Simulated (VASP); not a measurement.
Runs of VASP 6.6.1 on BiAu (zincblende type). The structure is that of space group F-43m (No. 216), or close to it. The cells are those of the table. 

| task | level | potentials or basis | spin | cell | cutoff (eV) | gap on the mesh (eV) | pressure (GPa) |
| --- | --- | --- | --- | --- | --- | --- | --- |
| electric field gradients | LDA | VASP PAW LDA potentials, release 64 (Au, Bi_d) | off | a = 4.566 Å, angles 60.0°, 2 atoms | 520 | none | (a) |
| single point | PBE | VASP PAW PBE potentials, release 64 (Au, Bi_d) | non-collinear, zero start, SOC | a = 4.566 Å, angles 60.0°, 2 atoms | 520 | - | 0.2 |
| relaxation of cell and atoms | PBE | VASP PAW PBE potentials, release 64 (Au, Bi_d) | off | relaxed from a = 4.553 Å, angles 60.0°, 2 atoms | 600 | none | 0.0 |
| single point | PBE | VASP PAW PBE potentials, release 64 (Au, Bi_d) | off | a = 4.566 Å, angles 60.0°, 2 atoms | 520 | none | -0.1 |

Alike in all rows: k mesh 11 × 11 × 11; smearing fermi-dirac 0.05 eV.

Problem. Fill in the values left out.

Solution. (a) -4.4.

Caveats: spin-orbit coupling is left out, which moves the levels of the heavy elements (at least some runs); the cell stands under tension (at least some runs).

A k mesh can miss the band edges, and rows without SOC leave out spin-orbit coupling on Au, Bi.

A gap of «none» marks levels without a gap at the run's occupations.

Cost: 4 timed runs behind this (inputs of 2 atoms) took 2 to 13 min of wall time each, on one MPI rank of AMD EPYC 7R43 (Zen 3). Among them: PBE single point, 2 min; PBE cell relaxation, 4.3 min; PBE single point with spin-orbit coupling, 13 min. Launch command of the longest: `mpirun -np 1 vasp_ncl > vasp.out`. Each time covers all that its run computed. The hosts were shared with other jobs.
